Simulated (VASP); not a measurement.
**TaN: single point with r2SCAN**

TaN:

```
Ta N
1.0
     2.70126    0.00000    0.00000
    -1.35063    2.33936    0.00000
     0.00000    0.00000    2.65385
Ta N
1 1
Direct
  0.33333 0.66667 0.50000
  0.00000 0.00000 0.00000
```

This cell differs from its parent crystal: strain -0.080 along x and y, -0.080 along z.

| Item | Value |
| --- | --- |
| Program | VASP 6.6.1 |
| Task | single point |
| Functional | r2SCAN |
| Potentials or basis | VASP PAW PBE potentials, release 64 (Ta_pv, N) |
| Cutoff | 520 eV |
| k mesh | 24 × 24 × 20 |
| Occupations | gaussian, width 0.15 eV |
| Spin | no spin polarisation |

```
Pressure               : 157.6 GPa
Band gap on the k mesh : zero (bands 8 and 9 overlap by 0.74 eV)
```

Stress tensor (GPa, compression positive):
```
151.69   0.00   0.00
  0.00 151.69   0.00
  0.00   0.00 169.43
```

Levels at points of the mesh, in eV from the Fermi level:
| k point | band 4 | band 5 | band 6 | band 7 | band 8 | band 9 | band 10 | band 11 | band 12 | band 13 |
| --- | --- | --- | --- | --- | --- | --- | --- | --- | --- | --- |
| (0.00, 0.00, 0.00) | -20.91 | -6.22 | -6.22 | -5.90 | -3.45 | 4.37 | 4.99 | 4.99 | 5.73 | 5.73 |
| (0.50, 0.00, 0.00) | -17.56 | -10.13 | -7.04 | -4.94 | -3.92 | 4.18 | 5.74 | 7.04 | 7.45 | 10.63 |
| (0.00, 0.00, 0.50) | -16.43 | -11.42 | -5.12 | -5.12 | -0.35 | -0.35 | 3.04 | 4.27 | 4.27 | 11.26 |
| (0.50, 0.00, 0.50) | -18.80 | -9.34 | -7.72 | -7.47 | 0.22 | 6.45 | 7.60 | 8.59 | 10.10 | 11.79 |

It took 4.8 min on 1 thread of AMD EPYC 9R45 96-Core Processor (Zen 5), with other jobs on the host, peak memory 0.24 GiB.

Caveat: the cell differs from its parent crystal (strain -0.080 along x and y, -0.080 along z); the stress differs along the axes, from 152 to 169 GPa; an empty level that is flat over the whole mesh can mark a ghost state of the potentials, or a narrow d or f band; the PAW data sets were made with another functional, which shifts forces and pressure a little; spin-orbit coupling is left out, which moves the levels of the heavy elements.
